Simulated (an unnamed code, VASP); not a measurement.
AlP in VASP and in the unnamed code

The input INCAR:

```
PREC = Accurate
ENCUT = 400
EDIFF = 1E-6
ISMEAR = 0
SIGMA = 0.05
LREAL = False
LASPH = True
NELM = 120
ALGO = Normal
ISIF = 2
LWAVE = False
LCHARG = False
LDIPOL = True
IDIPOL = 3
DIPOL = 0.5 0.5 0.367
GGA = PE
IVDW = 12
NBANDS = 16
GGA_COMPAT = False
NELMDL = -8
```

KPOINTS

```
regular mesh
0
Gamma
  9 9 1
```

POSCAR

```
AlP
1.0
    3.9263056458      0.0000000000      0.0000000000
   -1.9631528229      3.4002804323      0.0000000000
    0.0000000000      0.0000000000     17.5175017991
Al P
2 2
Direct
    0.3333333333      0.6666666667      0.2573854966
    0.3333333333      0.6666666667      0.4776652456
    0.6666666667      0.3333333333      0.2568859448
    0.6666666667      0.3333333333      0.4771656938
```

Input for the unnamed code:

```yaml
crystal:
  lattice:
    - [3.9263056458, 0.0, 0.0]
    - [-1.9631528229, 3.4002804323, 0.0]
    - [0.0, 0.0, 17.5175017991]
  atoms:
    - { symbol: Al, position: [0.3333333333, 0.6666666667, 0.2573854966] }
    - { symbol: P, position: [0.6666666667, 0.3333333333, 0.2568859448] }
    - { symbol: Al, position: [0.3333333333, 0.6666666667, 0.4776652456] }
    - { symbol: P, position: [0.6666666667, 0.3333333333, 0.4771656938] }
basis:
  ecutwfc: 420
kpoints:
  mp_grid: { grid: [9, 9, 1] }
hamiltonian:
  xc: pbe
  pseudopotentials: { kind: paw, paw: { folder: soft_1 } }
  dispersion: d3bj
scf:
  occupations: { method: gaussian, width: 0.05 }
output:
  forces: true
  eigenvalues: true
  write_density: true
  write_potential: true
  elf: true
  volumetric_format: npy
efield:
  axis: 3
  dipole_correction: true
  ramp_width: 0.04
```

Alike in both runs: task single point; functional PBE; dispersion D3(BJ); k mesh 9 × 9 × 1; occupations gaussian, width 0.05 eV; no spin polarisation.

```csv
,VASP,unnamed code
version,VASP 6.6.1,unnamed code
potentials or method,"VASP PAW PBE potentials, release 64 (Al, P), cutoff 400 eV","scalar-relativistic, plane waves, PAW"
valence electrons in the cell,16,16
```

|  | VASP | unnamed code | unnamed code less VASP |
| --- | --- | --- | --- |
| gap on the k mesh at the Fermi level (eV) | 1.21 | 1.21 | 0.000 |
| least direct gap on the mesh (eV) | 1.21 | 1.21 | 0.000 |
| rms of the force components (eV/Å) | 0.084 | 0.084 | +0.0001 |

The unnamed code's warnings: xc potential rough in thin density.

Run times:

- unnamed code: 5.5 s of wall time on 1 thread of an Arm Neoverse V1, started by `dft run input.yaml --threads 1 --pin off --max-ram 3072MiB --backend cpu --events-out ev --progress --plain --runs-dir out`.

Each time is that of a single run on a shared host, so it is rough. A run may also have computed things that aren't shown. The unnamed code was a development build.
